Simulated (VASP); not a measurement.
# WC (Cm) in VASP: notebook

Runs on WC. Level: PBE. Tasks: single point.

All numbers are computed with VASP 6.6.1; they aren't measurements. Logs are shortened: lines on timing, memory, paths and dates and some standing lists are left out, and cuts for length are marked.

**1. The cell of the first run**

The structure is monoclinic, space group Cm (No. 8). Conventional cell: a = 5.025 Å, b = 2.901 Å, c = 2.829 Å, α = 90.00°, β = 92.01°, γ = 90.00°. Within 3.0 Å of W (site symmetry m) lie 6 C at 2.15 to 2.23 Å and 8 W at 2.83 to 2.90 Å. C (site symmetry m) has 6 W at 2.15 to 2.23 Å and 8 C at 2.83 to 2.90 Å within 3.0 Å.

**2. Single point, PBE (strain +0.0350 x Voigt [0, 0, 0, 1, 0, 0])**

INCAR

```
SYSTEM = WC
PREC     = Accurate       ! precision mode
ENCUT    = 520            ! plane-wave cutoff, eV
EDIFF    = 1E-7           ! SCF threshold, eV
ISMEAR   = 0              ! smearing method
SIGMA    = 0.15           ! smearing width, eV
LREAL    = .False.        ! projectors in reciprocal space
LASPH    = .True.         ! aspherical terms in the spheres
NELM     = 100            ! most SCF steps
ALGO     = Normal         ! electronic algorithm
ISIF     = 2              ! what is computed and relaxed
LWAVE    = .False.        ! write WAVECAR
LCHARG   = .True.         ! write CHGCAR
GGA      = PE             ! functional
LELF     = .True.         ! ELF
LVHAR    = .True.       
NBANDS   = 16             ! bands
```

KPOINTS

```
regular mesh
0
Gamma
  18 18 16
  0 0 0
```

POSCAR

```
WC
1.0
    2.9005014360      0.0000000000      0.0000000000
   -1.4502507180      2.5119079273      0.0439583887
    0.0000000000      0.0495075000      2.8290000000
W C
1 1
Direct
    0.0000000000      0.0000000000      0.0000000000
    0.6666666667      0.3333333333      0.5000000000
```

Potentials or basis: VASP PAW PBE potentials, release 64 (W_sv, C).

Run with:

```sh
$ cat potpaw_PBE.64/W_sv/POTCAR potpaw_PBE.64/C/POTCAR > POTCAR
$ mpirun -np 1 vasp_std > vasp.out
```

OUTCAR:

```text
SYSTEM = WC
   PREC = Accurate
   ENCUT = 520
   EDIFF = 1E-7
   ISMEAR = 0
   LREAL = .False.
   LASPH = .True.
   NELM = 100
   ISIF = 2
   GGA = PE

 ion  position               nearest neighbor table
   1  0.000  0.000  0.000-   2 2.15   2 2.17   2 2.17   2 2.21   2 2.21   2 2.23
   2  0.667  0.333  0.500-   1 2.15   1 2.17   1 2.17   1 2.21   1 2.21   1 2.23

  LATTYP: Found a base centered monoclinic cell.
 ALAT       =     5.0245850675
 B/A-ratio  =     0.5772618827
 C/A-ratio  =     0.5631177738
 COS(beta)  =    -0.0349892845

  Lattice vectors:

 A1 = (  -1.4502507180,  -2.5119079273,  -0.0439583887)
 A2 = (   1.4502507180,  -2.5119079273,  -0.0439583887)
 A3 = (   0.0000000000,   0.0495075000,   2.8290000000)

Analysis of symmetry for initial positions (statically):
=====================================================================
 Subroutine PRICEL returns:
 Original cell was already a primitive cell.

 Routine SETGRP: Setting up the symmetry group for a
 base centered monoclinic supercell.

 Subroutine GETGRP returns: Found  2 space group operations
 (whereof  2 operations were pure point group operations)
 out of a pool of  4 trial point group operations.

The static configuration has the point symmetry C_1h.

Analysis of symmetry for dynamics (positions and initial velocities):
=====================================================================
 Subroutine PRICEL returns:
 Original cell was already a primitive cell.

 Routine SETGRP: Setting up the symmetry group for a
 base centered monoclinic supercell.

 Subroutine GETGRP returns: Found  2 space group operations
 (whereof  2 operations were pure point group operations)
 out of a pool of  4 trial point group operations.

The dynamic configuration has the point symmetry C_1h.

 Subroutine INISYM returns: Found  2 space group operations
 (whereof  2 operations are pure point group operations),
 and found     1 'primitive' translations

----------------------------------------------------------------------------------------

                                     Primitive cell

  volume of cell :      20.6052

  direct lattice vectors                    reciprocal lattice vectors
     2.900501436  0.000000000  0.000000000     0.344767973  0.199112860 -0.003484475
    -1.450250718  2.511907927  0.043958389     0.000000000  0.398225720 -0.006968950
     0.000000000  0.049507500  2.829000000     0.000000000 -0.006187826  0.353590083

  length of vectors
     2.900501436  2.900834521  2.829433157     0.398149504  0.398286694  0.353644222
[... 82 lines left out ...]
   LREAL  =      F    real-space projection
   EDIFFG = 0.1E-05   stopping-criterion for IOM
   NSW    =      0    number of steps for IOM
   IBRION =     -1    ionic relax: 0-MD 1-quasi-New 2-CG
   NFREE  =      0    steps in history (QN), initial steepest desc. (CG)
   ISIF   =      2    stress and relaxation
   ISYM   =      2    0-nonsym 1-usesym 2-fastsym
   POTIM  = 0.5000    time-step for ionic-motion
   TEBEG  =    0.0;   TEEND  =   0.0 temperature during run
   PSTRESS=    0.0 pullay stress
   NELECT =      18.0000    total number of electrons
   NUPDOWN=      -1.0000    fix difference up-down
   EMIN   =  10.00;   EMAX   =-10.00  energy-range for DOS
   EFERMI =   0.00;   METHOD = LEGACY
   ISMEAR =     0;   SIGMA  =   0.15  broadening in eV -4-tet -1-fermi 0-gaus
   EFERMI_NEDOS =   21; number of points for ismear=-14 and -15
   IALGO  =     38    algorithm
   IMIX   =      4    mixing-type and parameters
     AMIX     =   0.40;   BMIX     =  1.00
     AMIX_MAG =   1.60;   BMIX_MAG =  1.00
  volume/ion in A,a.u.               =      10.30        69.53
  Fermi-wavevector in a.u.,A,eV,Ry     =   1.564973  2.957370 33.322565  2.449139
  Thomas-Fermi vector in A             =   2.667517
   LORBIT       =      0    0 simple, 1 ext, 2 COOP (PROOUT), +10 PAW based schemes
   GGA     = PE    functional components
   LHFCALC =     F    Hartree Fock is set to
   AEXX    =    0.0000 exact exchange contribution
   IVDW    =     0    specifies the selected vdW correction
   LEPSILON=     F    determine dielectric tensor
   LRPA    =     F    only Hartree local field effects (RPA)
 non-spin polarized calculation
 Gauss-broadening in eV      SIGMA  =   0.15
  energy-cutoff  :      520.00
  volume of cell :       20.61
 maximum number of plane-waves:       579
 NGX is ok and might be reduce to    24

 number of electron      18.0000000 magnetization

 Free energy of the ion-electron system (eV)
  ---------------------------------------------------
  ext. energy  EPLUGINS =         0.00000000
  ---------------------------------------------------
  free energy    TOTEN  =       -22.41009759 eV

  energy without entropy =      -22.40654160  energy(sigma->0) =      -22.40831960

 E-fermi :  11.1936     XC(G=0): -13.8385

 val. band max:       11.1738338403   @ k =   0.0000   0.4444   0.4375
 cond. band min:      11.1939355448   @ k =   0.3333   0.3333   0.0625
 fundamental gap:      0.0201017044
 Fermi energy:        11.1935896226

 k-point     1 :       0.0000    0.0000    0.0000
  band No.  band energies     occupation
      1     -62.8031      2.00000
      2     -26.7829      2.00000
      3     -26.6830      2.00000
      4     -26.6821      2.00000
      5      -3.3238      2.00000
      6       6.8397      2.00000
[... 433 lines left out ...]
      3     -26.7920      2.00000
      4     -26.7242      2.00000
      5      -1.8082      2.00000
      6       5.5937      2.00000
[... 8 lines left out ...]
     15      25.3365      0.00000
     16      29.3235      0.00000

 [... further k-points ...]

------------------------ aborting loop because EDIFF is reached ----------------------------------------

  FORCE on cell =-STRESS in cart. coord.  units (eV):
  Direction    XX          YY          ZZ          XY          YZ          ZX
  --------------------------------------------------------------------------------------
  -------------------------------------------------------------------------------------
  Total        1.2404252      1.2950481      1.3891892      0.0000000     -1.4473721      0.0000000
  in kB       96.4504886    100.6977504    108.0177844      0.0000000   -112.5418504      0.0000000
  external PRESSURE =     101.7220078 kB  Pullay stress =       0.0000000 kB

 VOLUME and BASIS-vectors are now :
 -----------------------------------------------------------------------------
  energy-cutoff  :      520.00
  volume of cell :       20.61
      direct lattice vectors                 reciprocal lattice vectors
     2.900501436  0.000000000  0.000000000     0.344767973  0.199112860 -0.003484475
    -1.450250718  2.511907927  0.043958389     0.000000000  0.398225720 -0.006968950
     0.000000000  0.049507500  2.829000000     0.000000000 -0.006187826  0.353590083

 POSITION                                       TOTAL-FORCE (eV/Angst)
 -----------------------------------------------------------------------------------
      0.00000      0.00000      0.00000         0.000000      0.038342     -0.000766
      1.45025      0.86206      1.42915        -0.000000     -0.038342      0.000766
 -----------------------------------------------------------------------------------
    total drift:                                0.000000      0.000019      0.000035

  FREE ENERGIE OF THE ION-ELECTRON SYSTEM (eV)
  ---------------------------------------------------
  free  energy   TOTEN  =       -22.4100975898 eV

  energy  without entropy=      -22.4065416015  energy(sigma->0) =      -22.40831960
```

OSZICAR:

```text
N       E                     dE             d eps       ncg     rms          rms(c)
DAV:   1     0.110139967752E+03    0.11014E+03   -0.93816E+03 44264   0.125E+03
DAV:   2    -0.222368165650E+02   -0.13238E+03   -0.12790E+03 52104   0.337E+02
DAV:   3    -0.254678924644E+02   -0.32311E+01   -0.32193E+01 49512   0.501E+01
DAV:   4    -0.254848443965E+02   -0.16952E-01   -0.16951E-01 57056   0.407E+00
DAV:   5    -0.254849680982E+02   -0.12370E-03   -0.12370E-03 49512   0.331E-01    0.330E+01
DAV:   6    -0.224887511610E+02    0.29962E+01   -0.57494E+00 54032   0.258E+01    0.879E+00
DAV:   7    -0.224378792387E+02    0.50872E-01   -0.42279E-01 46128   0.500E+00    0.635E+00
DAV:   8    -0.224113224280E+02    0.26557E-01   -0.59998E-02 50248   0.211E+00    0.110E+00
DAV:   9    -0.224101521996E+02    0.11702E-02   -0.29509E-03 49728   0.420E-01    0.118E-01
DAV:  10    -0.224100998072E+02    0.52392E-04   -0.29033E-04 53856   0.193E-01    0.628E-02
DAV:  11    -0.224100984844E+02    0.13229E-05   -0.13129E-05 50928   0.328E-02    0.975E-03
DAV:  12    -0.224100976572E+02    0.82718E-06   -0.27595E-06 49696   0.150E-02    0.142E-03
DAV:  13    -0.224100975898E+02    0.67349E-07   -0.10227E-07 44872   0.276E-03
   1 F= -.22410098E+02 E0= -.22408320E+02  d E =-.355599E-02
```

stdout:

```text
POSCAR found type information on POSCAR W C
 POSCAR found :  2 types and       2 ions
 scaLAPACK will be used
 LDA part: xc-table for (Slater+PW92), standard interpolation
 POSCAR, INCAR and KPOINTS ok, starting setup
 FFT: planning ... GRIDC
 FFT: planning ... GRID_SOFT
 FFT: planning ... GRID
 WAVECAR not read
 entering main loop
```

Run time: 2 min. Hardware: 1 thread of Intel Xeon 6975P-C (Granite Rapids), shared host; peak memory 0.53 GiB.

What came out:

* Free energy: -22.4101 eV
* Pressure: 10.2 GPa
* Largest force: 0.038 eV/Å
* Band gap on the k mesh: zero (bands 9 and 10 overlap by 1.20 eV)

Forces in eV/Å, atoms in the order of the input:
```
W    0.000  0.038 -0.001
C    0.000 -0.038  0.001
```

Stress tensor (GPa, compression positive):
```
  9.65   0.00   0.00
  0.00  10.07 -11.25
  0.00 -11.25  10.80
```

Caveat: the cell differs from its parent crystal (strain +0.0350 x Voigt [0, 0, 0, 1, 0, 0]); the cell stands under pressure; spin-orbit coupling is left out, which moves the levels of the heavy elements.

(Part 1 of 2 ends here.)

The gap in the log of VASP goes by the Fermi energy; the results here count the filled bands.